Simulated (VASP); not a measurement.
SH2, in a box:

```
S H
1.0
    12.32557    0.00000    0.00000
     0.00000   12.82557    0.00000
     0.00000    0.00000   13.32557
S H
1 2
Cartesian
  6.5260 6.5546 6.1229
  6.3630 5.5315 6.9889
  5.7480 7.3657 6.8735
```

Base run:

* Program: VASP 6.6.1
* Functional: RPBE
* Potentials or basis: VASP PAW PBE potentials, release 64 (S, H)
* Cutoff: 400 eV
* k mesh: 1 × 1 × 1
* Occupations: gaussian, width 0.005 eV
* Spin: no spin polarisation

Its results: gap between the frontier levels 5.29 eV; largest force 0.036 eV/Å.

Task: The run is repeated on the same cell with these changes: functional from RPBE to PBEsol. What comes out?

Result: Gap between the frontier levels 5.41 eV; largest force 0.067 eV/Å.

Caveats: the PAW data sets were made with another functional, which shifts forces and pressure a little.

Wall-clock times with 3 atoms in the input: PBEsol single point, 84 s; RPBE single point, 1.7 min. They ran on one MPI rank of AMD EPYC 7R43 (Zen 3). The times give a sense of scale, and aren't a controlled comparison. The hosts were shared with other jobs.
